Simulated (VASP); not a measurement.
A run of VASP 6.6.1 is set up as follows.

INCAR

```
PREC = Accurate
ENCUT = 520
EDIFF = 1E-6
ISMEAR = -1
SIGMA = 0.05
LREAL = False
LASPH = True
NELM = 120
ALGO = Normal
ISIF = 2
LWAVE = False
LCHARG = False
GGA = PS
NBANDS = 50
GGA_COMPAT = False
```

File KPOINTS:

```
regular mesh
0
Gamma
  5 5 2
```

Contents of POSCAR:

```
K2TaNbO6
1.0
    3.9854390000      0.0000000000      0.0000000000
    0.0000000000      3.9854390000      0.0000000000
    0.0000000000      0.0000000000      7.9727000000
K Ta Nb O
2 1 1 6
Direct
    0.0000000000      0.0000000000      0.0000000000
    0.0000000000      0.0000000000      0.4998860000
    0.5000000000      0.5000000000      0.2499430000
    0.5000000000      0.5000000000      0.7499430000
    0.5000000000      0.5000000000      0.0000000000
    0.5000000000      0.5000000000      0.4998860000
    0.0000000000      0.5000000000      0.2499430000
    0.0000000000      0.5000000000      0.7499430000
    0.5000000000      0.0000000000      0.2499430000
    0.5000000000      0.0000000000      0.7499430000
```

Potentials or basis: VASP PAW PBE potentials, release 64 (K_sv, Ta_pv, Nb_sv, O).

The run is started by

```bash
$ cat potpaw_PBE.64/K_sv/POTCAR potpaw_PBE.64/Ta_pv/POTCAR potpaw_PBE.64/Nb_sv/POTCAR potpaw_PBE.64/O/POTCAR > POTCAR
$ mpirun -np 1 vasp_std > vasp.out
```

(1) What does it give for the band gap on the k mesh?

(2) Estimate the pressure.

(3) What does it give for the largest force?

Results:

(1) 1.63 eV (least direct gap 1.99 eV).

(2) 0.4 GPa.

(3) 0.084 eV/Å.

Caveat: the PAW data sets were made with another functional, which shifts forces and pressure a little; spin-orbit coupling is left out, which moves the levels of the heavy elements.

Time and hardware: the PBEsol single point behind this (10 atoms in its input) took 87 s of wall time on one MPI rank of Intel Xeon (Emerald Rapids). The host was shared, so the time is rough.
